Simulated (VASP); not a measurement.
Runs of VASP 6.6.1 on GaF. The structure is that of space group F-43m (No. 216), or close to it. The cells are those of the table. 

```tsv
level	cell	k mesh	cutoff (eV)	grid for exact exchange (PRECFOCK)	share of exact exchange	screening parameter	gap on the mesh (eV)	pressure (GPa)	largest force (eV/Å)
PBE	a = 4.025, b = 4.025, c = 4.005 Å, angles 60.2, 60.2, 60.3°, 2 atoms	7 × 7 × 7	600	-	-	-	2.51	-0.2	-
PBEsol-based screened hybrid with 25 % exact exchange	a = 3.940 Å, angles 60.0°, 2 atoms	4 × 4 × 4	520	Normal	0.25	0.207 1/Å	2.70	0.0	-
PBE	a = 4.026, b = 4.026, c = 3.945 Å, angles 60.7, 60.7, 61.3°, 2 atoms	7 × 7 × 7	600	-	-	-	2.51	-0.1	0.01
PBE	a = 4.026, b = 4.026, c = 4.106 Å, angles 59.3, 59.3, 58.7°, 2 atoms	7 × 7 × 7	600	-	-	-	2.51	-0.1	0.01
PBEsol-based global hybrid with 25 % exact exchange	a = 3.939 Å, angles 60.0°, 2 atoms	4 × 4 × 4	520	Normal	0.25	-	(a)	-0.1	-
```

Alike in all rows: task single point; potentials or basis VASP PAW PBE potentials, release 64 (Ga_d, F); no spin polarisation; smearing fermi-dirac 0.05 eV.

Problem. Estimate the missing entries.

Solution. (a) 3.43.

Caveats: some runs use coarse meshes; the PAW data sets were made with another functional, which shifts forces and pressure a little (at least some runs).

A k mesh can miss the band edges, and the runs leave out spin-orbit coupling on Ga.

Cost: 5 timed runs behind this (inputs of 2 atoms) took 26 s to 6.7 min of wall time each (median 41 s), on one MPI rank of Intel Xeon (Emerald Rapids) or Intel Xeon 8481C. Launch command: `mpirun -np 1 vasp_std > vasp.out`. The hosts were shared, so the times are rough.
